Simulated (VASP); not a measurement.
A run of VASP 6.6.1:

File INCAR:

```
SYSTEM = KZr2
  PREC = Accurate
  ENCUT = 520
  EDIFF = 1E-7
  ISMEAR = 0
  SIGMA = 0.1
  LREAL = .False.
  LASPH = .True.
  NELM = 80
  ALGO = Normal
  ISIF = 2
  LWAVE = .False.
  LCHARG = .True.
  GGA = PE
  LELF = .True.
  LVHAR = .True.
  NBANDS = 24
```

The input KPOINTS:

```
Automatic mesh
0
Gamma
  3 3 6
  0 0 0
```

POSCAR

```
KZr2
1.0
    5.7677577169      0.0000000000      0.0000000000
   -2.8838788585      4.9950247057      0.0000000000
    0.0000000000      0.0000000000      2.9719469556
K Zr
1 2
Direct
    0.0000000000      0.0000000000      0.0000000000
    0.3333333333      0.6666666667      0.5000000000
    0.6666666667      0.3333333333      0.5000000000
```

Potentials or basis: VASP PAW PBE potentials, release 64 (K_sv, Zr_sv).

Command:

```sh
$ cat potpaw_PBE.64/K_sv/POTCAR potpaw_PBE.64/Zr_sv/POTCAR > POTCAR
$ mpirun -np 1 vasp_std > vasp.out
```

Hardware: 1 thread of Oxide Virtual Turin-like Processor, with other jobs on the host.

Q: Estimate the wall time of this run.

A: It took 46 s on 1 thread of Oxide Virtual Turin-like Processor, on a shared host, peak memory 0.2 GiB. Counts: scf iterations 15, k points 12.
